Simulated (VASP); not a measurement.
# PbO (P4/nmm) in VASP: notebook

PbO is run at these levels: PBE; tasks: relaxation of shape and atoms at fixed volume.

Program: VASP 6.6.1. These are calculated values, not measurements. Logs are shortened: lines on timing, memory, paths and dates and some standing lists are left out, and cuts for length are marked.

## (1) The cell of the first run

The structure is tetragonal, space group P4/nmm (No. 129). The conventional cell has a = 4.087 Å, b = 4.087 Å, c = 5.734 Å, α = 90.00°, β = 90.00°, γ = 90.00°. Within 3.1 Å of Pb (site symmetry 4mm) lie 4 O at 2.37 Å. Within 3.1 Å of O (site symmetry -4m2) lie 4 Pb at 2.37 Å and 4 O at 2.89 Å.

## (2) Relaxation of shape and atoms at fixed volume, PBE (23.95 Å³/atom)

Input file INCAR:

```
ALGO = Normal
EDIFF = 1E-6
EDIFFG = -0.01
ENCUT = 600
GGA = PE
IBRION = 2
ISIF = 4
ISMEAR = 0
LASPH = T
LCHARG = F
LREAL = F
LWAVE = F
NELM = 100
NSW = 60
PREC = Accurate
SIGMA = 0.05
```

Input file KPOINTS:

```
k-points
0
Gamma
  8 8 6
```

Input file POSCAR:

```
PbO
1.0
    4.0873051937      0.0000000000      0.0000000000
    0.0000000000      4.0873051937      0.0000000000
    0.0000000000      0.0000000000      5.7344518805
Pb O
2 2
Direct
    0.5000000000      0.0000000000      0.2087262457
    0.0000000000      0.5000000000      0.7912737543
    0.0000000000      0.0000000000      0.0000000000
    0.5000000000      0.5000000000      0.0000000000
```

Potentials or basis: VASP PAW PBE potentials, release 64 (Pb_d, O).

Started as:

```console
cat potpaw_PBE.64/Pb_d/POTCAR potpaw_PBE.64/O/POTCAR > POTCAR
mpirun -np 1 vasp_std > vasp.out
```

OUTCAR:

```text
EDIFF = 1E-6
   EDIFFG = -0.01
   ENCUT = 600
   GGA = PE
   IBRION = 2
   ISIF = 4
   ISMEAR = 0
   LASPH = T
   LREAL = F
   NELM = 100
   NSW = 60
   PREC = Accurate

 ion  position               nearest neighbor table
   1  0.500  0.000  0.209-   3 2.37   4 2.37   4 2.37   3 2.37   2 3.75   2 3.75   2 3.75   2 3.75

   2  0.000  0.500  0.791-   3 2.37   4 2.37   3 2.37   4 2.37   1 3.75   1 3.75   1 3.75   1 3.75

   3  0.000  0.000  0.000-   1 2.37   2 2.37   2 2.37   1 2.37
   4  0.500  0.500  0.000-   1 2.37   2 2.37   1 2.37   2 2.37

  LATTYP: Found a simple tetragonal cell.
 ALAT       =     4.0873051937
 C/A-ratio  =     1.4029908727

  Lattice vectors:

 A1 = (   4.0873051937,   0.0000000000,   0.0000000000)
 A2 = (   0.0000000000,   4.0873051937,   0.0000000000)
 A3 = (   0.0000000000,   0.0000000000,   5.7344518805)

Analysis of symmetry for initial positions (statically):
=====================================================================
 Subroutine PRICEL returns:
 Original cell was already a primitive cell.

 Routine SETGRP: Setting up the symmetry group for a
 simple tetragonal supercell.

 Subroutine GETGRP returns: Found 16 space group operations
 (whereof  8 operations were pure point group operations)
 out of a pool of 16 trial point group operations.

The static configuration has the point symmetry D_2d.
 The point group associated with its full space group is D_4h.

Analysis of symmetry for dynamics (positions and initial velocities):
=====================================================================
 Subroutine PRICEL returns:
 Original cell was already a primitive cell.

 Routine SETGRP: Setting up the symmetry group for a
 simple tetragonal supercell.

 Subroutine GETGRP returns: Found 16 space group operations
 (whereof  8 operations were pure point group operations)
 out of a pool of 16 trial point group operations.

The dynamic configuration has the point symmetry D_2d.
 The point group associated with its full space group is D_4h.

 Subroutine INISYM returns: Found 16 space group operations
 (whereof  8 operations are pure point group operations),
 and found     1 'primitive' translations

----------------------------------------------------------------------------------------

                                     Primitive cell

  volume of cell :      95.8001

  direct lattice vectors                    reciprocal lattice vectors
     4.087305194  0.000000000  0.000000000     0.244659978  0.000000000  0.000000000
     0.000000000  4.087305194  0.000000000     0.000000000  0.244659978  0.000000000
     0.000000000  0.000000000  5.734451880     0.000000000  0.000000000  0.174384583

  length of vectors
     4.087305194  4.087305194  5.734451880     0.244659978  0.244659978  0.174384583

  position of ions in fractional coordinates (direct lattice)
     0.500000000  0.000000000  0.208726246
     0.000000000  0.500000000  0.791273754
     0.000000000  0.000000000  0.000000000
     0.500000000  0.500000000  0.000000000

  ion indices of the primitive-cell ions
   primitive index   ion index
                 1           1
                 2           2
                 3           3
                 4           4

----------------------------------------------------------------------------------------

 KPOINTS: k-points

Automatic generation of k-mesh.
 Grid dimensions read from file:
 generate k-points for:    8    8    6

 Generating k-lattice:

  Cartesian coordinates                     Fractional coordinates (reciprocal lattice)
     0.030582497  0.000000000  0.000000000     0.125000000  0.000000000  0.000000000
     0.000000000  0.030582497  0.000000000     0.000000000  0.125000000  0.000000000
     0.000000000  0.000000000  0.029064097     0.000000000  0.000000000  0.166666667

  Length of vectors
     0.030582497  0.030582497  0.029064097

  Shift w.r.t. Gamma in fractional coordinates (k-lattice)
     0.000000000  0.000000000  0.000000000

 Subroutine IBZKPT returns following result:
 ===========================================

 Found     60 irreducible k-points:

 Following reciprocal coordinates:
            Coordinates               Weight
  0.000000  0.000000  0.000000      1.000000
  0.125000  0.000000  0.000000      4.000000
  0.250000  0.000000  0.000000      4.000000
  0.375000  0.000000  0.000000      4.000000
  0.500000  0.000000  0.000000      2.000000
  0.125000  0.125000  0.000000      4.000000
[... 16 lines left out ...]
  0.375000  0.125000  0.166667     16.000000
  0.500000  0.125000  0.166667      8.000000
 [... further k-points ...]
   k-points           NKPTS =     60   k-points in BZ     NKDIM =     60   number of bands    NBANDS=     24
   number of dos      NEDOS =    301   number of ions     NIONS =      4
   total plane-waves  NPLWV =  62208
   dimension x,y,z NGX =    36 NGY =   36 NGZ =   48
   dimension x,y,z NGXF=    72 NGYF=   72 NGZF=   96
   ions per type =               2   2
   NGX,Y,Z   is equivalent  to a cutoff of  14.64, 14.64, 13.92 a.u.
   NGXF,Y,Z  is equivalent  to a cutoff of  29.29, 29.29, 27.83 a.u.
 SYSTEM =  unknown system
   PREC   = accura    normal or accurate (medium, high low for compatibility)
   ISTART =      0    job   : 0-new  1-cont  2-samecut
   ICHARG =      2    charge: 1-file 2-atom 10-const
   ISPIN  =      1    spin polarized calculation?
   LNONCOLLINEAR =      F non collinear calculations
   LSORBIT =      F    spin-orbit coupling
   LASPH  =      T    aspherical Exc in radial PAW
   ENCUT  =  600.0 eV  44.10 Ry    6.64 a.u.   8.16  8.16 11.45*2*pi/ulx,y,z
   NELM   =    100;   NELMIN=  2; NELMDL= -5     # of ELM steps
   EDIFF  = 0.1E-05   stopping-criterion for ELM
   LREAL  =      F    real-space projection
   EDIFFG = -.1E-01   stopping-criterion for IOM
   NSW    =     60    number of steps for IOM
   IBRION =      2    ionic relax: 0-MD 1-quasi-New 2-CG
   NFREE  =      1    steps in history (QN), initial steepest desc. (CG)
   ISIF   =      4    stress and relaxation
   ISYM   =      2    0-nonsym 1-usesym 2-fastsym
   POTIM  = 0.5000    time-step for ionic-motion
   TEBEG  =    0.0;   TEEND  =   0.0 temperature during run
   PSTRESS=    0.0 pullay stress
   NELECT =      40.0000    total number of electrons
   NUPDOWN=      -1.0000    fix difference up-down
   EMIN   =  10.00;   EMAX   =-10.00  energy-range for DOS
   EFERMI =   0.00;   METHOD = LEGACY
   ISMEAR =     0;   SIGMA  =   0.05  broadening in eV -4-tet -1-fermi 0-gaus
   EFERMI_NEDOS =   21; number of points for ismear=-14 and -15
   IALGO  =     38    algorithm
   IMIX   =      4    mixing-type and parameters
     AMIX     =   0.40;   BMIX     =  1.00
     AMIX_MAG =   1.60;   BMIX_MAG =  1.00
  volume/ion in A,a.u.               =      23.95       161.62
  Fermi-wavevector in a.u.,A,eV,Ry     =   1.223600  2.312269 20.370602  1.497197
  Thomas-Fermi vector in A             =   2.358705
   LORBIT       =      0    0 simple, 1 ext, 2 COOP (PROOUT), +10 PAW based schemes
   GGA     = PE    functional components
   LHFCALC =     F    Hartree Fock is set to
   AEXX    =    0.0000 exact exchange contribution
   IVDW    =     0    specifies the selected vdW correction
   LEPSILON=     F    determine dielectric tensor
   LRPA    =     F    only Hartree local field effects (RPA)
 conjugate gradient relaxation of ions
 non-spin polarized calculation
 Gauss-broadening in eV      SIGMA  =   0.05
  energy-cutoff  :      600.00
  volume of cell :       95.80
 maximum number of plane-waves:      3232
 NGX is ok and might be reduce to    36

--------------------------------------- Ionic step        1  -------------------------------------------

 number of electron      40.0000003 magnetization

 Free energy of the ion-electron system (eV)
  ---------------------------------------------------
  ext. energy  EPLUGINS =         0.00000000
  ---------------------------------------------------
  free energy    TOTEN  =       -21.51517182 eV

  energy without entropy =      -21.51517182  energy(sigma->0) =      -21.51517182

------------------------ aborting loop because EDIFF is reached ----------------------------------------

  FORCE on cell =-STRESS in cart. coord.  units (eV):
  Direction    XX          YY          ZZ          XY          YZ          ZX
  --------------------------------------------------------------------------------------
  -------------------------------------------------------------------------------------
  Total       -0.8429424     -0.8429424     -0.6674616      0.0000000      0.0000000      0.0000000
  in kB      -14.0975102    -14.0975102    -11.1627402      0.0000000      0.0000000      0.0000000
  external PRESSURE =     -13.1192535 kB  Pullay stress =       0.0000000 kB
[... 175 lines left out ...]
  energy  without entropy=      -21.5198818054  energy(sigma->0) =      -21.51988181

--------------------------------------- Ionic step        6  -------------------------------------------

 number of electron      39.9999995 magnetization

 Free energy of the ion-electron system (eV)
  ---------------------------------------------------
  ext. energy  EPLUGINS =         0.00000000
  ---------------------------------------------------
  free energy    TOTEN  =       -21.52055653 eV

  energy without entropy =      -21.52055653  energy(sigma->0) =      -21.52055653

 E-fermi :   3.6494     XC(G=0):  -8.7562

 val. band max:        3.3953564939   @ k =   0.0000   0.0000   0.0000
 cond. band min:       5.1819173880   @ k =   0.0000   0.0000   0.3333
 fundamental gap:      1.7865608941
 Fermi energy:         3.6494115727

 k-point     1 :       0.0000    0.0000    0.0000
  band No.  band energies     occupation
      1     -14.4466      2.00000
      2     -14.0620      2.00000
      3     -12.4306      2.00000
      4     -12.4306      2.00000
      5     -12.3856      2.00000
      6     -12.3796      2.00000
[... 637 lines left out ...]
     23       8.9385      0.00000
     24       8.9385      0.00000

 [... further k-points ...]

------------------------ aborting loop because EDIFF is reached ----------------------------------------

  FORCE on cell =-STRESS in cart. coord.  units (eV):
  Direction    XX          YY          ZZ          XY          YZ          ZX
  --------------------------------------------------------------------------------------
  -------------------------------------------------------------------------------------
  Total       -0.1983761     -0.1983761     -0.1831733      0.0000000      0.0000000      0.0000000
  in kB       -3.3176757     -3.3176757     -3.0634206      0.0000000      0.0000000      0.0000000
  external PRESSURE =      -3.2329240 kB  Pullay stress =       0.0000000 kB
[... 19 lines left out ...]
  FREE ENERGIE OF THE ION-ELECTRON SYSTEM (eV)
  ---------------------------------------------------
  free  energy   TOTEN  =       -21.5205565318 eV

  energy  without entropy=      -21.5205565318  energy(sigma->0) =      -21.52055653

 reached required accuracy - stopping structural energy minimisation
```

Wall time 6.7 min (1 thread of Intel Xeon Platinum 8488C (Sapphire Rapids), shared host); peak memory 0.34 GiB.

What came out:

```yaml
Free_energy: -21.5206 eV
Energy_gained_by_relaxing: 1.3 meV/atom
Ionic_steps: 6
Pressure_after_relaxing: -0.3 GPa
Largest_force_after_relaxing: 0.005 eV/Å
Band_gap_on_the_k_mesh: 1.79 eV (least direct gap 1.82 eV)
```

Forces in eV/Å, atoms in the order of the input:
```
Pb   0.000  0.000  0.005
Pb   0.000  0.000 -0.005
O    0.000  0.000  0.000
O    0.000  0.000  0.000
```

The path:
```csv
step,energy change (eV),largest force (eV/Å),pressure (GPa),volume (Å³)
1,0.0000,0.2142,-1.31,95.80
2,-0.0033,0.0745,-0.85,95.80
3,-0.0040,0.0086,-0.58,95.80
4,-0.0040,0.0193,-0.54,95.80
5,-0.0047,0.0127,-0.47,95.80
6,-0.0054,0.0053,-0.32,95.80
```

Final structure:
```cif
data_structure
_symmetry_space_group_name_H-M 'P 1'
_symmetry_Int_Tables_number 1
_cell_length_a 4.0635
_cell_length_b 4.0635
_cell_length_c 5.8020
_cell_angle_alpha 90.000
_cell_angle_beta 90.000
_cell_angle_gamma 90.000
_cell_volume 95.80
loop_
_atom_site_label
_atom_site_type_symbol
_atom_site_fract_x
_atom_site_fract_y
_atom_site_fract_z
_atom_site_occupancy
Pb1 Pb 0.50000 0.00000 0.20527 1
Pb2 Pb 0.00000 0.50000 0.79473 1
O1 O 0.00000 0.00000 0.00000 1
O2 O 0.50000 0.50000 0.00000 1
```

Caveat: spin-orbit coupling is left out, which moves the levels of the heavy elements. A k mesh can miss the band edges.

## (3) Relaxation of shape and atoms at fixed volume, PBE (24.64 Å³/atom)

This run uses another cell than the first one, of 24.64 Å³/atom.

Input file INCAR:

```
PREC = Accurate ; ENCUT = 600
EDIFF = 1E-6 ; ISMEAR = 0
SIGMA = 0.05 ; LREAL = F
LASPH = T ; NELM = 80
ALGO = Normal ; ISIF = 4
LWAVE = F ; LCHARG = F
GGA = PE ; IBRION = 2
NSW = 60 ; EDIFFG = -0.01
```

Input file KPOINTS:

```
regular mesh
0
Gamma
  8 8 6
```

Input file POSCAR:

```
PbO
1.0
    4.1015436272      0.0000000000      0.0000000000
    0.0000000000      4.1015436272      0.0000000000
    0.0000000000      0.0000000000      5.8589772896
Pb O
2 2
Direct
    0.5000000000      0.0000000000      0.2048967705
    0.0000000000      0.5000000000      0.7951032295
    0.0000000000      0.0000000000      0.0000000000
    0.5000000000      0.5000000000      0.0000000000
```

Potentials or basis: VASP PAW PBE potentials, release 64 (Pb_d, O).

Started as:

```console
cat potpaw_PBE.64/Pb_d/POTCAR potpaw_PBE.64/O/POTCAR > POTCAR
mpirun -np 1 vasp_std > vasp.out
```

Run time: 8.1 min. Hardware: 1 thread of Intel Xeon Platinum 8488C (Sapphire Rapids), shared host; peak memory 0.34 GiB.

The run converged. Its results:

```
Free energy                  : -21.5169 eV
Energy gained by relaxing    : 3.1 meV/atom
Ionic steps                  : 7
Pressure after relaxing      : -0.4 GPa
Largest force after relaxing : 0.005 eV/Å
Band gap on the k mesh       : 1.78 eV (least direct gap 1.78 eV)
```

Forces on the atoms (eV/Å):
```
Pb   0.000  0.000 -0.005
Pb   0.000  0.000  0.005
O    0.000  0.000  0.000
O    0.000  0.000  0.000
```

The path:
```
step  energy change (eV)  largest force (eV/Å)  pressure (GPa)  volume (Å³)
   1              0.0000                0.3265           -1.88        98.56
   2             -0.0077                0.1189           -1.21        98.56
   3             -0.0092                0.0198           -0.76        98.56
   4             -0.0108                0.0119           -0.67        98.56
   5             -0.0119                0.0045           -0.56        98.56
   6             -0.0124                0.0118           -0.35        98.56
   7             -0.0125                0.0051           -0.42        98.56
```

Final structure:
```
Pb O
1.0
     4.06406    0.00000    0.00000
     0.00000    4.06406    0.00000
     0.00000    0.00000    5.96755
Pb O
2 2
Cartesian
  2.0320 0.0000 1.1924
  0.0000 2.0320 4.7752
  0.0000 0.0000 0.0000
  2.0320 2.0320 0.0000
```

Levels at points of the mesh, in eV from the valence-band top:
| k point | band 18 | band 19 | band 20 | band 21 | band 22 | band 23 |
| --- | --- | --- | --- | --- | --- | --- |
| (0.00, 0.00, 0.00) | -1.38 | -1.38 | 0.00 | 1.78 | 4.02 | 5.81 |
| (0.50, 0.00, 0.00) | -2.63 | -1.16 | -1.16 | 3.10 | 3.10 | 5.38 |
| (0.50, 0.50, 0.00) | -1.55 | -0.77 | -0.77 | 2.10 | 2.10 | 5.31 |
| (0.00, 0.00, 0.50) | -1.39 | -1.39 | -0.67 | 1.80 | 4.15 | 4.80 |
| (0.50, 0.00, 0.50) | -2.62 | -0.86 | -0.86 | 2.86 | 2.86 | 6.01 |
| (0.50, 0.50, 0.50) | -1.71 | -0.77 | -0.77 | 3.68 | 3.68 | 3.93 |

Caveat: spin-orbit coupling is left out, which moves the levels of the heavy elements. A k mesh can miss the band edges.
